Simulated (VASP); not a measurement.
# B18HN17 (a cell with a defect) in VASP: a series of runs, part 2 of 2

VASP 6.6.1.

### Step 3. Single point, LDA

Input file INCAR:

```
  ALGO = Normal
  EDIFF = 1E-6
  ENCUT = 520
  GGA_COMPAT = False
  ISIF = 2
  ISMEAR = -1
  LASPH = True
  LCHARG = False
  LREAL = Auto
  LWAVE = False
  NBANDS = 94
  NELM = 120
  PREC = Accurate
  SIGMA = 0.01
```

Input file KPOINTS:

```
Automatic mesh
0
Gamma
  1 1 1
  0.25 0.25 0.25
```

Input file POSCAR:

```
B18HN17
1.0
    7.4650312844      0.0000000000      0.0000000000
   -3.7325156422      6.4649067324      0.0000000000
    0.0000000000      0.0000000000      6.4954828762
B N H
18 17 1
Direct
    0.1270764970      0.2409781782      0.2449017996
    0.2131155981      0.0996914635      0.7585237779
    0.1202646238      0.5693961483      0.2245062408
    0.2130024563      0.4330776655      0.7472625044
    0.1191292781      0.9028917333      0.2380855873
    0.2128737854      0.7664235652      0.7449763866
    0.4470401366      0.2226596133      0.3178600849
    0.5459513705      0.0997929826      0.7584527796
    0.4792436781      0.5767473782      0.2072834194
    0.5458461929      0.4323790444      0.7595224254
    0.4533570917      0.9026953493      0.2379508105
    0.5463548118      0.7665230594      0.7435228583
    0.7852320384      0.2415217628      0.2415485409
    0.8797597630      0.1001613602      0.7451905923
    0.7685812746      0.5769587622      0.2036933370
    0.8794997630      0.4331316615      0.7472290978
    0.7927069473      0.9142229923      0.2265256037
    0.8796661532      0.7665643657      0.7443585130
    0.1023708328      0.2105931829      0.7505083741
    0.2296671705      0.1228392528      0.2704470653
    0.1021143185      0.5436779598      0.7413589813
    0.2457434049      0.4634018886      0.2223726542
    0.1022210001      0.8771607332      0.7470344631
    0.2300109399      0.7910066268      0.2345985716
    0.4348989312      0.2095539914      0.7754871509
    0.5631360470      0.1244060856      0.2603921966
    0.4356530634      0.5438207144      0.7485671192
    0.4354712627      0.8772105510      0.7464717296
    0.5694849190      0.7966190494      0.2232999400
    0.7686942109      0.2106694955      0.7494919960
    0.9025270810      0.1355849684      0.2393195250
    0.7687374167      0.5439605285      0.7493131629
    0.8871042626      0.4636979110      0.2219231735
    0.7690043181      0.8775087097      0.7411432586
    0.8976135600      0.7972723875      0.2141109946
    0.5171281734      0.3610997158      0.4372375727
```

Potentials or basis: VASP PAW LDA potentials, release 64 (B, N, H).

On the command line:

```sh
cat potpaw_LDA.64/B/POTCAR potpaw_LDA.64/N/POTCAR potpaw_LDA.64/H/POTCAR > POTCAR
mpirun -np 1 vasp_std > vasp.out
```

OUTCAR:

```text
EDIFF = 1E-6
   ENCUT = 520
   ISIF = 2
   ISMEAR = -1
   LASPH = True
   LREAL = Auto
   NELM = 120
   PREC = Accurate

 ion  position               nearest neighbor table
   1  0.127  0.241  0.245-  20 1.44  22 1.45  31 1.45
   2  0.213  0.100  0.759-  19 1.43  25 1.44  23 1.44
   3  0.120  0.569  0.225-  24 1.43  22 1.50  33 1.51
   4  0.213  0.433  0.747-  21 1.43  19 1.44  27 1.44
   5  0.119  0.903  0.238-  20 1.44  24 1.44  35 1.44
   6  0.213  0.766  0.745-  23 1.43  28 1.44  21 1.44
[... 27 lines left out ...]
  34  0.769  0.878  0.741-  18 1.43  12 1.44  14 1.44
  35  0.898  0.797  0.214-  15 1.43  17 1.44   5 1.44
  36  0.517  0.361  0.437-   7 1.18

  LATTYP: Found a hexagonal cell.
 ALAT       =     7.4650312844
 C/A-ratio  =     0.8701213202

  Lattice vectors:

 A1 = (   7.4650312844,   0.0000000000,   0.0000000000)
 A2 = (  -3.7325156422,   6.4649067324,   0.0000000000)
 A3 = (   0.0000000000,   0.0000000000,   6.4954828762)

[... 223 lines left out ...]

 val. band max:        2.7561394414   @ k =   0.5000   0.2500   0.2500
 cond. band min:       5.9118693400   @ k =  -0.2500   0.5000   0.2500
 fundamental gap:      3.1557298987
 Fermi energy:         3.0231621219

 k-point     1 :       0.2500    0.2500    0.2500
  band No.  band energies     occupation
      1     -14.9274      2.00000
      2     -14.6704      2.00000
      3     -14.4141      2.00000
      4     -14.3452      2.00000
      5     -14.1409      2.00000
      6     -13.8487      2.00000
[... 499 lines left out ...]
     81       8.5578      0.00000
     82       8.9155      0.00000
 [bands above 82 left out]

------------------------ aborting loop because EDIFF is reached ----------------------------------------

  FORCE on cell =-STRESS in cart. coord.  units (eV):
  Direction    XX          YY          ZZ          XY          YZ          ZX
  --------------------------------------------------------------------------------------
  -------------------------------------------------------------------------------------
  Total      -17.9495753      0.5941928      1.9571595     -0.4218554     -0.6768323     -0.0566754
  in kB      -91.7401446      3.0369152     10.0030277     -2.1560998     -3.4592846     -0.2896678
  external PRESSURE =     -26.2334006 kB  Pullay stress =       0.0000000 kB

 VOLUME and BASIS-vectors are now :
 -----------------------------------------------------------------------------
  energy-cutoff  :      520.00
  volume of cell :      313.48
      direct lattice vectors                 reciprocal lattice vectors
     7.465031284  0.000000000  0.000000000     0.133957911  0.077340636  0.000000000
    -3.732515642  6.464906732  0.000000000     0.000000000  0.154681273  0.000000000
     0.000000000  0.000000000  6.495482876     0.000000000  0.000000000  0.153953142

 POSITION                                       TOTAL-FORCE (eV/Angst)
 -----------------------------------------------------------------------------------
      0.04918      1.55790      1.59076        -0.203309      0.084190     -0.028412
      1.21881      0.64450      4.92698         0.181840     -0.100893      0.008128
     -1.22750      3.68109      1.45828        -0.213166     -0.009574     -0.008118
     -0.02640      2.79981      4.85383         0.180708     -0.102271      0.018573
     -2.48075      5.83711      1.54648        -0.007430      0.028733     -0.016156
     -1.27158      4.95486      4.83898         0.192071     -0.103198     -0.004357
[... 28 lines left out ...]
      3.72488      5.15429      1.39075        -0.011893     -0.039975      0.154340
      2.51257      2.33448      2.84007         0.035255      0.169027      0.218056
 -----------------------------------------------------------------------------------
    total drift:                               -0.001248     -0.003722     -0.007066

  FREE ENERGIE OF THE ION-ELECTRON SYSTEM (eV)
  ---------------------------------------------------
  free  energy   TOTEN  =      -335.0134183646 eV

  energy  without entropy=     -335.0134183646  energy(sigma->0) =     -335.01341836
```

It took 4.5 min on 1 thread of Intel Xeon 8481C, shared host; peak memory 0.36 GiB.

What came out:

```yaml
Free_energy: -335.0134 eV
Pressure: -2.6 GPa
Largest_force: 0.352 eV/Å
Band_gap_on_the_k_mesh: 3.16 eV
```

Forces on the atoms (eV/Å):
```
B   -0.203  0.084 -0.028
B    0.182 -0.101  0.008
B   -0.213 -0.010 -0.008
B    0.181 -0.102  0.019
B   -0.007  0.029 -0.016
B    0.192 -0.103 -0.004
B   -0.066 -0.244 -0.246
B    0.163 -0.111 -0.012
B   -0.300  0.047  0.007
B    0.177 -0.098  0.014
B   -0.082  0.142  0.025
B    0.168 -0.115  0.006
B   -0.204  0.026 -0.014
B    0.181 -0.116  0.010
B    0.145  0.055  0.016
B    0.179 -0.094 -0.001
B   -0.233  0.095  0.002
B    0.165 -0.102  0.005
N   -0.179  0.111 -0.015
N    0.020 -0.018 -0.175
N   -0.183  0.104  0.047
N    0.181 -0.001  0.028
N   -0.174  0.101  0.024
N    0.169 -0.069 -0.029
N   -0.153  0.096 -0.109
N    0.109 -0.185  0.090
N   -0.172  0.121  0.010
N   -0.172  0.103  0.046
N    0.172 -0.048 -0.140
N   -0.186  0.105  0.024
N    0.245 -0.115  0.016
N   -0.171  0.090  0.020
N    0.215  0.085 -0.041
N   -0.169  0.106  0.050
N   -0.012 -0.040  0.154
H    0.035  0.169  0.218
```

Stress tensor (GPa, compression positive):
```
-9.17 -0.22 -0.03
-0.22  0.30 -0.35
-0.03 -0.35  1.00
```

### Step 4. Single point, PBE

Input file INCAR:

```
SYSTEM = B18HN17
PREC = Accurate
ENCUT = 520
EDIFF = 1E-6
ISMEAR = 0
SIGMA = 0.01
LREAL = Auto
LASPH = .True.
NELM = 120
ALGO = Normal
ISIF = 2
LWAVE = .False.
LCHARG = .False.
GGA = PE
NBANDS = 94
GGA_COMPAT = .False.
```

KPOINTS is that of step 3.

POSCAR: that of step 3 with these lines changed.

```diff
@@ -2,5 +2,5 @@
 1.0
-    7.4650312844      0.0000000000      0.0000000000
-   -3.7325156422      6.4649067324      0.0000000000
-    0.0000000000      0.0000000000      6.4954828762
+    7.4650312809      0.0000000000      0.0000000000
+   -3.7325156404      6.4649067293      0.0000000000
+    0.0000000000      0.0000000000      6.4954828800
 B N H
```

Potentials or basis: VASP PAW PBE potentials, release 64 (B, N, H).

On the command line:

```sh
cat potpaw_PBE.64/B/POTCAR potpaw_PBE.64/N/POTCAR potpaw_PBE.64/H/POTCAR > POTCAR
mpirun -np 1 vasp_std > vasp.out
```

It took 4.9 min on 1 thread of Intel Xeon (Emerald Rapids), shared host; peak memory 0.43 GiB.

It converged, with:

```yaml
Free_energy: -304.9589 eV
Pressure: 5.0 GPa
Largest_force: 0.268 eV/Å
Band_gap_on_the_k_mesh: 3.35 eV
```

Forces on the atoms (eV/Å):
```
B   -0.198  0.100 -0.024
B    0.179 -0.102  0.005
B   -0.215 -0.032 -0.003
B    0.182 -0.105  0.012
B   -0.007  0.022 -0.013
B    0.194 -0.106 -0.009
B   -0.061  0.113  0.043
B    0.170 -0.113 -0.015
B   -0.057 -0.064 -0.022
B    0.179 -0.098  0.021
B   -0.083  0.134  0.030
B    0.173 -0.115 -0.006
B   -0.211  0.041 -0.005
B    0.182 -0.116  0.002
B   -0.101 -0.055 -0.001
B    0.181 -0.097 -0.007
B   -0.236  0.078  0.015
B    0.163 -0.103 -0.009
N   -0.183  0.110 -0.019
N    0.010  0.004 -0.168
N   -0.185  0.109 -0.001
N    0.195 -0.010  0.029
N   -0.175  0.104 -0.001
N    0.171 -0.070 -0.016
N   -0.155  0.095  0.015
N    0.113 -0.160  0.061
N   -0.177  0.127 -0.013
N   -0.174  0.107  0.021
N    0.156 -0.038 -0.119
N   -0.186  0.102  0.015
N    0.248 -0.095  0.036
N   -0.170  0.095 -0.002
N    0.207  0.079 -0.031
N   -0.171  0.108  0.002
N    0.006 -0.029  0.143
H    0.034 -0.019  0.031
```

Stress tensor (GPa, compression positive):
```
 0.29 -0.22 -0.03
-0.22  9.85 -0.35
-0.03 -0.35  4.98
```

Levels at points of the mesh, in eV from the valence-band top:
| k point | band 67 | band 68 | band 69 | band 70 | band 71 | band 72 | band 73 | band 74 |
| --- | --- | --- | --- | --- | --- | --- | --- | --- |
| (0.25, 0.25, 0.25) | -1.01 | -0.91 | -0.71 | -0.10 | 3.37 | 4.12 | 4.29 | 4.45 |
